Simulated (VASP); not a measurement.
# Si5P3 in VASP: a series of runs, part 2 of 2

VASP 6.6.1. The steps go on from the part before.

### Step 4. Single point, PBE

INCAR

```
ALGO = Normal ; EDIFF = 1E-6
ENCUT = 400 ; GGA = PE
GGA_COMPAT = F ; ISIF = 2
ISMEAR = -1 ; ISYM = -1
LASPH = T ; LCHARG = F
LREAL = Auto ; LWAVE = F
NBANDS = 49 ; NELM = 120
PREC = Accurate ; SIGMA = 0.1723
```

KPOINTS

```
explicit points
1
Reciprocal
  0.25000000   0.25000000   0.25000000 1
```

POSCAR

```
Si5P3
1.0
    6.2157380000      0.0340420000     -0.0111490000
    0.0340420000      6.1431130000      0.0288260000
   -0.0111490000      0.0288260000      6.0640340000
Si P
10 6
Direct
   -0.1698153197      1.0727068007      0.4440352549
    0.0399832519      0.5892662998      0.5399785989
    0.0903318788      0.9881353503      0.7523002214
    0.3041293291      0.5158927411      0.8068211052
    0.6768817100      0.7576931523      0.5454082697
    0.2809907488      0.2266463486      0.4509256475
    0.8891931812      0.3730728922      0.2356258912
    0.5072215118      0.4628642113      0.1734549128
    0.2546410538      1.2123810142      0.0268139819
    0.6292627836      0.3655601084      0.5638167621
    1.1090697584      0.8822054025      0.2232557677
    0.8601147517      0.3016042664      0.8112080794
    0.9769985567      0.6809849590      0.9660189050
    0.4539664112      0.9227793171      0.2906562257
    0.5345555246      0.7757055577      0.8732312964
    0.6152595764      0.0823531522      0.0399852008
```

Potentials or basis: VASP PAW PBE potentials, release 64 (Si, P).

Command:

```console
cat potpaw_PBE.64/Si/POTCAR potpaw_PBE.64/P/POTCAR > POTCAR
mpirun -np 1 vasp_std > vasp.out
```

OUTCAR:

```text
EDIFF = 1E-6
   ENCUT = 400
   GGA = PE
   ISIF = 2
   ISMEAR = -1
   ISYM = -1
   LASPH = T
   LREAL = Auto
   NELM = 120
   PREC = Accurate

 ion  position               nearest neighbor table
   1  0.830  0.073  0.444-   5 2.25   7 2.26  10 2.30  11 2.48   3 2.51  12 2.65  14 2.69  16 2.79
                             6 2.97
   2  0.040  0.589  0.540-   4 2.34   7 2.47   5 2.47  11 2.66  12 2.66  13 2.68   6 2.73   3 2.80
                            10 2.92
   3  0.090  0.988  0.752-  13 2.39   9 2.40  12 2.42   1 2.51   6 2.63   2 2.80  11 2.92
   4  0.304  0.516  0.807-  15 2.20   9 2.31   2 2.34  13 2.47   8 2.57  10 2.67   6 2.81
   5  0.677  0.758  0.545-  15 2.18   1 2.25  14 2.29  10 2.43   2 2.47   8 3.10
   6  0.281  0.227  0.451-  14 2.36  10 2.43   9 2.58   3 2.63   8 2.63   2 2.73  11 2.76   4 2.81
                             7 2.89   1 2.97
   7  0.889  0.373  0.236-   1 2.26   8 2.46   2 2.47  13 2.55  10 2.57  12 2.62  16 2.75   9 2.78
                             6 2.89
   8  0.507  0.463  0.173-   9 2.39   7 2.46  10 2.55  16 2.56   4 2.57   6 2.63  15 2.64  14 2.94
                             5 3.10
   9  0.255  0.212  0.027-   4 2.31  16 2.37   8 2.39   3 2.40  11 2.52   6 2.58  14 2.67   7 2.78
                            12 2.82
  10  0.629  0.366  0.564-  12 2.10   1 2.30   5 2.43   6 2.43   8 2.55   7 2.57   4 2.67   2 2.92
[... 4 lines left out ...]
  13  0.977  0.681  0.966-  11 2.16   3 2.39   4 2.47   7 2.55  12 2.63   2 2.68  15 2.86
  14  0.454  0.923  0.291-  16 2.07  11 2.20   5 2.29   6 2.36   9 2.67   1 2.69  15 2.74   8 2.94

  15  0.535  0.776  0.873-   5 2.18   4 2.20  16 2.21   8 2.64  14 2.74  13 2.86
  16  0.615  0.082  0.040-  14 2.07  15 2.21   9 2.37  12 2.47   8 2.56   7 2.75   1 2.79

IMPORTANT INFORMATION: All symmetrisations will be switched off!
NOSYMM: (Re-)initialisation of all symmetry stuff for point group C_1.

----------------------------------------------------------------------------------------

                                     Primitive cell

  volume of cell :     231.5360

  direct lattice vectors                    reciprocal lattice vectors
     6.215738000  0.034042000 -0.011149000     0.160887371 -0.000892964  0.000300043
[... 101 lines left out ...]
   LEPSILON=     F    determine dielectric tensor
   LRPA    =     F    only Hartree local field effects (RPA)
 non-spin polarized calculation
  energy-cutoff  :      400.00
  volume of cell :      231.54
 maximum number of plane-waves:      4205
 NGX is ok and might be reduce to    40

 number of electron      70.0000005 magnetization

 Free energy of the ion-electron system (eV)
  ---------------------------------------------------
  ext. energy  EPLUGINS =         0.00000000
  ---------------------------------------------------
  free energy    TOTEN  =       -80.06895500 eV

  energy without entropy =      -79.65975862  energy(sigma->0) =      -79.86435681

 E-fermi :   9.5796     XC(G=0): -11.1072

 val. band max:        9.2973562767   @ k =   0.2500   0.2500   0.2500
 cond. band min:       9.8269521792   @ k =   0.2500   0.2500   0.2500
 fundamental gap:      0.5295959026
 Fermi energy:         9.5795502855

 k-point     1 :       0.2500    0.2500    0.2500
  band No.  band energies     occupation
      1      -5.8865      2.00000
      2      -4.4935      2.00000
      3      -3.5489      2.00000
      4      -3.0356      2.00000
      5      -2.3704      2.00000
      6      -1.2947      2.00000
[... 39 lines left out ...]
     46      13.1021      0.00000
     47      13.4345      0.00000
 [bands above 47 left out]

------------------------ aborting loop because EDIFF is reached ----------------------------------------

  FORCE on cell =-STRESS in cart. coord.  units (eV):
  Direction    XX          YY          ZZ          XY          YZ          ZX
  --------------------------------------------------------------------------------------
  -------------------------------------------------------------------------------------
  Total       14.8110000     21.4173042     30.1775921     16.0083093     10.6672558     15.1929204
  in kB      102.4888157    148.2029667    208.8222047    110.7739285     73.8150302    105.1316192
  external PRESSURE =     153.1713290 kB  Pullay stress =       0.0000000 kB

 VOLUME and BASIS-vectors are now :
 -----------------------------------------------------------------------------
  energy-cutoff  :      400.00
  volume of cell :      231.54
      direct lattice vectors                 reciprocal lattice vectors
     6.215738000  0.034042000 -0.011149000     0.160887371 -0.000892964  0.000300043
     0.034042000  6.143113000  0.028826000    -0.000892964  0.162792505 -0.000775492
    -0.011149000  0.028826000  6.064034000     0.000300043 -0.000775492  0.164910965

 POSITION                                       TOTAL-FORCE (eV/Angst)
 -----------------------------------------------------------------------------------
      5.15774      0.48771      2.68549         1.524657     -0.590540      0.395473
      0.26257      3.63686      3.29099         0.056549     -0.043013     -1.192158
      0.58673      6.09499      4.58945        -0.082612      0.144375     -0.464149
      1.89895      3.20280      4.90407        -0.584348      0.263755     -0.451830
      4.22703      4.69336      3.32167        -0.133268     -1.219457     -0.034746
      1.74925      1.41488      2.73783         0.511935      0.674036      0.430090
[... 8 lines left out ...]
      3.33933      4.80862      5.31171         0.118478      0.333045     -0.260506
      3.82665      0.52800      0.23799         0.280162      0.983386     -0.980050
 -----------------------------------------------------------------------------------
    total drift:                                0.004594     -0.003389      0.001007

  FREE ENERGIE OF THE ION-ELECTRON SYSTEM (eV)
  ---------------------------------------------------
  free  energy   TOTEN  =       -80.0689550040 eV

  energy  without entropy=      -79.6597586195  energy(sigma->0) =      -79.86435681
```

Run time: 36 s. Hardware: 1 thread of Intel Xeon 8259CL, shared host; peak memory 0.23 GiB.

Results:

```yaml
Free_energy: -80.0690 eV
Pressure: 15.3 GPa
Largest_force: 3.044 eV/Å
```

Forces in eV/Å, atoms in the order of the input:
```
Si   1.525 -0.591  0.395
Si   0.057 -0.043 -1.192
Si  -0.083  0.144 -0.464
Si  -0.584  0.264 -0.452
Si  -0.133 -1.219 -0.035
Si   0.512  0.674  0.430
Si   0.292  1.494 -1.289
Si   0.876  0.788  1.046
Si  -1.186 -0.777  0.203
Si  -2.725  0.952 -0.967
P   -0.824 -0.732  0.688
P    1.997 -0.309  0.907
P    0.649 -0.437  0.004
P   -0.771 -1.525  1.966
P    0.118  0.333 -0.261
P    0.280  0.983 -0.980
```

Caveat: the atoms stand as in a frame of molecular dynamics.

### Step 5. Single point, PBE

INCAR

```
SYSTEM = Si5P3
ALGO = Normal ; EDIFF = 1E-6
ENCUT = 400 ; GGA = PE
GGA_COMPAT = .FALSE. ; ISIF = 2
ISMEAR = -1 ; ISYM = -1
LASPH = .TRUE. ; LCHARG = .TRUE.
LELF = .TRUE. ; LREAL = Auto
LVHAR = .TRUE. ; LWAVE = .FALSE.
NBANDS = 49 ; NELM = 120
PREC = Accurate ; SIGMA = 0.1241
```

KPOINTS is that of step 4.

POSCAR

```
Si5P3
1.0
    6.2157380000      0.0340420000     -0.0111490000
    0.0340420000      6.1431130000      0.0288260000
   -0.0111490000      0.0288260000      6.0640340000
Si P
10 6
Direct
    0.7228532677      0.1219277049      0.3675834276
    0.0792665580      0.6594528373      0.4469683639
    0.0556311061      0.9262731279      0.7333904266
    0.2392763661      0.4710750155      0.7453168112
    0.7386635225      0.7928983071      0.5779684403
    0.2756034082      0.1383781678      0.4935192997
    0.9956129320      0.3741075047      0.1823932824
    0.5539039608      0.5156542881      0.1687865247
    0.2927128346      0.2279746913      0.0138132235
    0.6184671945      0.3547540064      0.6462981823
    0.0258288673      0.9667487475      0.2617753243
    0.9308382521      0.2558028275      0.8326069978
    0.9132953258      0.7082216250      1.0359442465
    0.4216110924      0.8272563808      0.3651942007
    0.4905078628      0.7363333029      0.8263181124
    0.5886101097      0.0853400917      0.0202146625
```

Command:

```console
cat potpaw_PBE.64/Si/POTCAR potpaw_PBE.64/P/POTCAR > POTCAR
mpirun -np 1 vasp_std > vasp.out
```

Run time: 36 s. Hardware: 1 thread of Intel Xeon 8259CL, shared host; peak memory 0.23 GiB.

Results (log left out):

```yaml
Free_energy: -78.9943 eV
Pressure: 15.6 GPa
Largest_force: 3.095 eV/Å
```

Forces on the atoms (eV/Å):
```
Si  -0.833  0.902 -0.005
Si  -0.272 -1.607  0.042
Si   0.354 -0.261  1.705
Si   0.138  0.954 -1.049
Si  -0.494 -1.013 -0.266
Si   1.007  1.405  0.320
Si  -0.740  1.257  1.134
Si  -0.312  0.916 -0.475
Si  -1.575  0.373  0.917
Si  -0.502  0.634  0.180
P    0.470 -0.916 -1.634
P   -0.814 -0.010 -0.718
P    0.221  0.495 -0.798
P    1.029 -0.920 -0.410
P   -0.055 -0.228  1.092
P    2.377 -1.981 -0.037
```

Stress tensor (GPa, compression positive):
```
16.11  3.47  5.97
 3.47 13.94  8.03
 5.97  8.03 16.68
```

Levels at points of the mesh, in eV from the Fermi level:
```
           k point  band 31  band 32  band 33  band 34  band 35  band 36  band 37  band 38  band 39  band 40
(0.25, 0.25, 0.25)    -1.45    -1.11    -1.00    -0.59    -0.29     0.28     0.76     1.04     1.35     1.83
```

Caveat: the atoms stand as in a frame of molecular dynamics.

### Step 6. Summary

```tsv
cell	smearing	pressure (GPa)	largest force (eV/Å)
as given, atomic positions A	fermi-dirac 0.1723 eV	16.9	3.87
as given, atomic positions B	fermi-dirac 0.1723 eV	17.6	4.26
as given, atomic positions C	fermi-dirac 0.1723 eV	15.3	3.04
as given, atomic positions D	fermi-dirac 0.1241 eV	15.6	3.09
```

Alike in all rows: task single point; level PBE; potentials or basis VASP PAW PBE potentials, release 64 (Si, P); no spin polarisation; k mesh 1 × 1 × 1, shifted; cutoff (eV) 400.

Caveats: the atoms stand as in a frame of molecular dynamics.

Total energies depend on the potentials used, so only differences within one code and one set of settings carry meaning.
